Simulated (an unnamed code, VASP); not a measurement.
**Two plane-wave programs on CaTiOs2Br2**

```xyz
6
Lattice="3.6272 0.0000 0.0000 0.0000 3.6272 0.0000 0.0000 0.0000 11.4744" Properties=species:S:1:pos:R:3 pbc="T T T"
Ca    0.0000    0.0000    9.1112
Ti    1.8136    1.8136    2.1015
Os    1.8136    0.0000    0.2363
Os    0.0000    1.8136    0.2363
Br    1.8136    1.8136    7.6315
Br    0.0000    0.0000    3.6320
```

Change from the starting cell: species swapped into the LaGdBr2O2 type (P4mm, No. 99).

Alike in both runs: functional PBE; k mesh 8 × 8 × 4; occupations gaussian, width 0.1 eV; no spin polarisation.

The unnamed code relaxed the structure, and its values are those at the end. VASP's run is a single point on that final structure, the one shown.

```csv
,VASP,unnamed code
version,VASP 6.6.1,unnamed code
potentials or method,"VASP PAW PBE potentials, release 64 (Ca_sv, Ti_sv, Os, Br)","scalar-relativistic, plane waves, PAW"
plane-wave cutoff (eV),520,420
valence electrons in the cell,52,68
```

|  | VASP | unnamed code | unnamed code less VASP |
| --- | --- | --- | --- |
| gap on the k mesh at the Fermi level (eV) | none | none | - |
| pressure (GPa) | 0.0 | 0.0 | -0.02 |
| rms of the force components (eV/Å) | 0.005 | 0.002 | -0.0032 |

A gap of «none» marks a metal or a gap that the smearing closes. The functional is the same, so the differences come from potentials, cutoffs and numerics. VASP's potentials hold 52 valence electrons a cell and the unnamed code's 68, so a difference there can come from the potentials and not from the codes.

Neither program's run includes spin-orbit coupling.

Cost of the runs:

|  | unnamed code | VASP |
| --- | --- | --- |
| wall time | 7.2 min | not given |
| run on | 1 thread | 1 core |
| processor | Intel Xeon at 2.5 GHz (Skylake/Cascade Lake) | Intel Xeon 8259CL |
| launch command | `dft run input.yaml --threads 1 --pin off --max-ram 2560MiB --backend cpu --events-out ev --progress --plain --runs-dir out` | `mpirun -np 1 vasp_std > vasp.out` |

Each time is that of a single run on a shared host, so it is rough. The unnamed code's time covers its whole relaxation, of 9 steps. The unnamed code was a development build.
